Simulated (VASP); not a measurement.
# SnSeS in VASP: a series of runs

The runs below take SnSeS through single point, with LDA, PBE.

Program: VASP 6.6.1. These are calculated values, not measurements. Logs are shortened: lines on timing, memory, paths and dates and some standing lists are left out, and cuts for length are marked.

### Step 1. The cell of the first run

The cell holds a slab with vacuum, 3 atoms: a = 3.673 Å, b = 3.673 Å, c = 30.329 Å, α = 90.00°, β = 90.00°, γ = 120.00°.

### Step 2. Single point, LDA

INCAR reads:

```
PREC = Accurate
ENCUT = 400
EDIFF = 1E-6
ISMEAR = 0
SIGMA = 0.01
LREAL = False
LASPH = True
NELM = 120
ALGO = Normal
ISIF = 2
LWAVE = False
LCHARG = False
LDIPOL = True
IDIPOL = 3
DIPOL = 0.5 0.5 0.297
NBANDS = 20
GGA_COMPAT = False
NELMDL = -8
```

KPOINTS reads:

```
regular mesh
0
Gamma
  12 12 1
```

POSCAR reads:

```
SnSeS
1.0
    3.6726056542      0.0000000000      0.0000000000
   -1.8363028271      3.1805697946      0.0000000000
    0.0000000000      0.0000000000     30.3293154784
Sn S Se
1 1 1
Direct
    0.3333333333      0.6666666667      0.2984291851
    0.6666666667      0.3333333333      0.3503638057
    0.6666666667      0.3333333333      0.2414348161
```

Potentials or basis: VASP PAW LDA potentials, release 64 (Sn_d, S, Se).

Started as:

```console
$ cat potpaw_LDA.64/Sn_d/POTCAR potpaw_LDA.64/S/POTCAR potpaw_LDA.64/Se/POTCAR > POTCAR
$ mpirun -np 1 vasp_std > vasp.out
```

OUTCAR:

```text
PREC = Accurate
   ENCUT = 400
   EDIFF = 1E-6
   ISMEAR = 0
   LREAL = False
   LASPH = True
   NELM = 120
   ISIF = 2
   NELMDL = -8

 ion  position               nearest neighbor table
   1  0.333  0.667  0.298-   2 2.64   2 2.64   2 2.64   3 2.74   3 2.74   3 2.74
   2  0.667  0.333  0.350-   1 2.64   1 2.64   1 2.64
   3  0.667  0.333  0.241-   1 2.74   1 2.74   1 2.74

  LATTYP: Found a hexagonal cell.
 ALAT       =     3.6726056542
 C/A-ratio  =     8.2582554007

  Lattice vectors:

 A1 = (   3.6726056542,   0.0000000000,   0.0000000000)
 A2 = (  -1.8363028271,   3.1805697946,   0.0000000000)
 A3 = (   0.0000000000,   0.0000000000,  30.3293154784)

Analysis of symmetry for initial positions (statically):
=====================================================================
 Subroutine PRICEL returns:
 Original cell was already a primitive cell.

 Routine SETGRP: Setting up the symmetry group for a
 hexagonal supercell.

 Subroutine GETGRP returns: Found  6 space group operations
 (whereof  6 operations were pure point group operations)
 out of a pool of 24 trial point group operations.

The static configuration has the point symmetry C_3v.

Analysis of symmetry for dynamics (positions and initial velocities):
=====================================================================
 Subroutine PRICEL returns:
 Original cell was already a primitive cell.

 Routine SETGRP: Setting up the symmetry group for a
 hexagonal supercell.

 Subroutine GETGRP returns: Found  6 space group operations
 (whereof  6 operations were pure point group operations)
 out of a pool of 24 trial point group operations.

The dynamic configuration has the point symmetry C_3v.

 Subroutine INISYM returns: Found  6 space group operations
 (whereof  6 operations are pure point group operations),
 and found     1 'primitive' translations

----------------------------------------------------------------------------------------

                                     Primitive cell

  volume of cell :     354.2761

  direct lattice vectors                    reciprocal lattice vectors
     3.672605654  0.000000000  0.000000000     0.272286244  0.157204536  0.000000000
    -1.836302827  3.180569795  0.000000000     0.000000000  0.314409073  0.000000000
     0.000000000  0.000000000 30.329315478     0.000000000  0.000000000  0.032971400

  length of vectors
     3.672605654  3.672605654 30.329315478     0.314409073  0.314409073  0.032971400

  position of ions in fractional coordinates (direct lattice)
     0.333333333  0.666666667  0.298429185
     0.666666667  0.333333333  0.350363806
     0.666666667  0.333333333  0.241434816

  ion indices of the primitive-cell ions
   primitive index   ion index
                 1           1
                 2           2
                 3           3

----------------------------------------------------------------------------------------

 KPOINTS: regular mesh

Automatic generation of k-mesh.
 Grid dimensions read from file:
 generate k-points for:   12   12    1

 Generating k-lattice:

  Cartesian coordinates                     Fractional coordinates (reciprocal lattice)
     0.022690520  0.013100378  0.000000000     0.083333333  0.000000000  0.000000000
     0.000000000  0.026200756  0.000000000     0.000000000  0.083333333  0.000000000
     0.000000000  0.000000000  0.032971400     0.000000000  0.000000000  1.000000000

  Length of vectors
     0.026200756  0.026200756  0.032971400

  Shift w.r.t. Gamma in fractional coordinates (k-lattice)
     0.000000000  0.000000000  0.000000000

 Subroutine IBZKPT returns following result:
 ===========================================

 Found     19 irreducible k-points:

 Following reciprocal coordinates:
            Coordinates               Weight
  0.000000  0.000000  0.000000      1.000000
  0.083333  0.000000  0.000000      6.000000
  0.166667  0.000000  0.000000      6.000000
  0.250000  0.000000  0.000000      6.000000
  0.333333  0.000000  0.000000      6.000000
  0.416667  0.000000  0.000000      6.000000
[... 11 lines left out ...]
  0.333333  0.250000  0.000000     12.000000
  0.333333  0.333333  0.000000      2.000000
   k-points           NKPTS =     19   k-points in BZ     NKDIM =     19   number of bands    NBANDS=     20
   number of dos      NEDOS =    301   number of ions     NIONS =      3
   total plane-waves  NPLWV = 115200
   dimension x,y,z NGX =    24 NGY =   24 NGZ =  200
   dimension x,y,z NGXF=    48 NGYF=   48 NGZF=  400
   ions per type =               1   1   1
   NGX,Y,Z   is equivalent  to a cutoff of  10.86, 10.86, 10.96 a.u.
   NGXF,Y,Z  is equivalent  to a cutoff of  21.73, 21.73, 21.93 a.u.
 SYSTEM =  unknown system
   PREC   = accura    normal or accurate (medium, high low for compatibility)
   ISTART =      0    job   : 0-new  1-cont  2-samecut
   ICHARG =      2    charge: 1-file 2-atom 10-const
   ISPIN  =      1    spin polarized calculation?
   LNONCOLLINEAR =      F non collinear calculations
   LSORBIT =      F    spin-orbit coupling
   LASPH  =      T    aspherical Exc in radial PAW
   ENCUT  =  400.0 eV  29.40 Ry    5.42 a.u.   5.99  5.99 49.46*2*pi/ulx,y,z
   NELM   =    120;   NELMIN=  2; NELMDL= -8     # of ELM steps
   EDIFF  = 0.1E-05   stopping-criterion for ELM
   LREAL  =      F    real-space projection
   EDIFFG = 0.1E-04   stopping-criterion for IOM
   NSW    =      0    number of steps for IOM
   IBRION =     -1    ionic relax: 0-MD 1-quasi-New 2-CG
   NFREE  =      0    steps in history (QN), initial steepest desc. (CG)
   ISIF   =      2    stress and relaxation
   ISYM   =      2    0-nonsym 1-usesym 2-fastsym
   POTIM  = 0.5000    time-step for ionic-motion
   TEBEG  =    0.0;   TEEND  =   0.0 temperature during run
   PSTRESS=    0.0 pullay stress
   NELECT =      26.0000    total number of electrons
   NUPDOWN=      -1.0000    fix difference up-down
   EMIN   =  10.00;   EMAX   =-10.00  energy-range for DOS
   EFERMI =   0.00;   METHOD = LEGACY
   ISMEAR =     0;   SIGMA  =   0.01  broadening in eV -4-tet -1-fermi 0-gaus
   EFERMI_NEDOS =   21; number of points for ismear=-14 and -15
   IALGO  =     38    algorithm
   IMIX   =      4    mixing-type and parameters
     AMIX     =   0.40;   BMIX     =  1.00
     AMIX_MAG =   1.60;   BMIX_MAG =  1.00
  volume/ion in A,a.u.               =     118.09       796.92
  Fermi-wavevector in a.u.,A,eV,Ry     =   0.685412  1.295242  6.391884  0.469790
  Thomas-Fermi vector in A             =   1.765346
   LORBIT       =      0    0 simple, 1 ext, 2 COOP (PROOUT), +10 PAW based schemes
   GGA     = CA    functional components
   LHFCALC =     F    Hartree Fock is set to
   AEXX    =    0.0000 exact exchange contribution
   IVDW    =     0    specifies the selected vdW correction
   LEPSILON=     F    determine dielectric tensor
   LRPA    =     F    only Hartree local field effects (RPA)
 non-spin polarized calculation
 Gauss-broadening in eV      SIGMA  =   0.01
  energy-cutoff  :      400.00
  volume of cell :      354.28
 maximum number of plane-waves:      6528
 NGX is ok and might be reduce to    24
   NGX = 11   NGY = 11   NGZ = 99

 dipolmoment           0.000000      0.000000     -0.000002 electrons x Angstroem

 number of electron      26.0000009 magnetization

 dipolmoment           0.000000      0.000000      0.020315 electrons x Angstroem

 Free energy of the ion-electron system (eV)
  ---------------------------------------------------
  ext. energy  EPLUGINS =         0.00000000
  ---------------------------------------------------
  free energy    TOTEN  =       -13.39650557 eV

  energy without entropy =      -13.39650557  energy(sigma->0) =      -13.39650557

 E-fermi :  -3.7020     XC(G=0):  -2.3987

 val. band max:       -3.7575227090   @ k =   0.0000   0.0000   0.0000
 cond. band min:      -3.6499596040   @ k =   0.5000   0.0000   0.0000
 fundamental gap:      0.1075631050
 Fermi energy:        -3.7020080818

 k-point     1 :       0.0000    0.0000    0.0000
  band No.  band energies     occupation
      1     -25.5037      2.00000
      2     -25.5037      2.00000
      3     -25.4173      2.00000
      4     -25.4071      2.00000
      5     -25.4071      2.00000
      6     -17.8941      2.00000
[... 12 lines left out ...]
     19       2.0257      0.00000
     20       2.2458      0.00000

 k-point     2 :       0.0833    0.0000    0.0000
  band No.  band energies     occupation
      1     -25.5051      2.00000
      2     -25.4989      2.00000
      3     -25.4146      2.00000
      4     -25.4113      2.00000
      5     -25.4078      2.00000
      6     -17.8194      2.00000
[... 12 lines left out ...]
     19       2.1148      0.00000
     20       2.3475      0.00000

 k-point     3 :       0.1667    0.0000    0.0000
  band No.  band energies     occupation
      1     -25.5094      2.00000
      2     -25.4858      2.00000
      3     -25.4233      2.00000
      4     -25.4100      2.00000
      5     -25.4065      2.00000
      6     -17.6019      2.00000
[... 12 lines left out ...]
     19       2.3416      0.00000
     20       2.6412      0.00000

 k-point     4 :       0.2500    0.0000    0.0000
  band No.  band energies     occupation
      1     -25.5160      2.00000
      2     -25.4677      2.00000
      3     -25.4392      2.00000
      4     -25.4129      2.00000
      5     -25.3951      2.00000
      6     -17.2646      2.00000
[... 314 lines left out ...]
 k-point    18 :       0.3333    0.2500    0.0000
  band No.  band energies     occupation
      1     -25.4988      2.00000
      2     -25.4634      2.00000
      3     -25.4546      2.00000
      4     -25.4323      2.00000
      5     -25.3724      2.00000
      6     -16.1682      2.00000
[... 12 lines left out ...]
     19       4.3069      0.00000
     20       4.8558      0.00000

 k-point    19 :       0.3333    0.3333    0.0000
  band No.  band energies     occupation
      1     -25.4901      2.00000
      2     -25.4623      2.00000
      3     -25.4607      2.00000
      4     -25.4358      2.00000
      5     -25.3723      2.00000
      6     -16.0903      2.00000
[... 12 lines left out ...]
     19       4.4725      0.00000
     20       4.6453      0.00000

------------------------ aborting loop because EDIFF is reached ----------------------------------------

 vacuum level on the upper side and lower side of the slab       (xc-potential included)         0.146        -0.161

  FORCE on cell =-STRESS in cart. coord.  units (eV):
  Direction    XX          YY          ZZ          XY          YZ          ZX
  --------------------------------------------------------------------------------------
  -------------------------------------------------------------------------------------
  Total       -1.1988947     -1.1988947     -0.5539121      0.0000000     -0.0000000     -0.0000000
  in kB       -5.4218787     -5.4218787     -2.5050106      0.0000000     -0.0000000     -0.0000000
  external PRESSURE =      -4.4495893 kB  Pullay stress =       0.0000000 kB

 VOLUME and BASIS-vectors are now :
 -----------------------------------------------------------------------------
  energy-cutoff  :      400.00
  volume of cell :      354.28
      direct lattice vectors                 reciprocal lattice vectors
     3.672605654  0.000000000  0.000000000     0.272286244  0.157204536  0.000000000
    -1.836302827  3.180569795  0.000000000     0.000000000  0.314409073  0.000000000
     0.000000000  0.000000000 30.329315478     0.000000000  0.000000000  0.032971400

 POSITION                                       TOTAL-FORCE (eV/Angst)
 -----------------------------------------------------------------------------------
     -0.00000      2.12038      9.05115        -0.000000     -0.000000      0.027168
      1.83630      1.06019     10.62629         0.000000      0.000000     -0.173666
      1.83630      1.06019      7.32255         0.000000     -0.000000      0.146497
 -----------------------------------------------------------------------------------
    total drift:                                0.000000      0.000000     -0.000404

  FREE ENERGIE OF THE ION-ELECTRON SYSTEM (eV)
  ---------------------------------------------------
  free  energy   TOTEN  =       -13.3965055666 eV

  energy  without entropy=      -13.3965055666  energy(sigma->0) =      -13.39650557

 vacuum level on the upper side and lower side of the slab         2.384         2.071
```

Wall time 2.1 min (1 thread of Intel Xeon (Emerald Rapids), shared host); peak memory 0.31 GiB.

What came out:

- Free energy: -13.3965 eV
- Largest force: 0.174 eV/Å
- Band gap on the k mesh: 0.11 eV (least direct gap 0.50 eV)

Forces on the atoms (eV/Å):
```
Sn   0.000  0.000  0.027
S    0.000  0.000 -0.174
Se   0.000  0.000  0.146
```

Caveat: semilocal functionals underestimate gaps, and a narrow one can read as zero; spin-orbit coupling is left out, which moves the levels of the heavy elements.

### Step 3. Single point, PBE, non-collinear spin, zero start, spin-orbit coupling

INCAR reads:

```
PREC = Accurate
ENCUT = 400
EDIFF = 1E-6
ISMEAR = -1
SIGMA = 0.02
LREAL = F
LASPH = T
NELM = 200
ALGO = Normal
ISIF = 2
LWAVE = F
LCHARG = F
MAGMOM = 0 0 0 0 0 0 0 0 0
LORBIT = 11
LSORBIT = T
GGA_COMPAT = F
LORBMOM = T
LDIPOL = T
IDIPOL = 3
DIPOL = 0.5 0.5 0.297
GGA = PE
NBANDS = 39
NELMDL = -8
```

KPOINTS reads:

```
Automatic mesh
0
Gamma
  6 6 1
```

POSCAR is that of step 2.

Potentials or basis: VASP PAW PBE potentials, release 64 (Sn_d, S, Se).

Started as:

```console
$ cat potpaw_PBE.64/Sn_d/POTCAR potpaw_PBE.64/S/POTCAR potpaw_PBE.64/Se/POTCAR > POTCAR
$ mpirun -np 1 vasp_ncl > vasp.out
```

It took 5.1 min on 1 thread of Intel Xeon (Emerald Rapids), shared host; peak memory 0.87 GiB.

The run converged. Its results:

```yaml
Free_energy: -11.7260 eV
Largest_force: 0.345 eV/Å
Net_moment: 0.00 μB per cell
Valence_electrons_inside_the_program's_atomic_spheres: Sn 12.13; S 3.67; Se 3.82
```

Forces on the atoms (eV/Å):
```
Sn   0.000  0.000  0.094
S    0.000  0.000  0.251
Se   0.000  0.000 -0.345
```

Moments on the atoms (μB; x, y, z):
```
Sn  0.00 0.00 0.00
S   0.00 0.00 0.00
Se  0.00 0.00 0.00
```
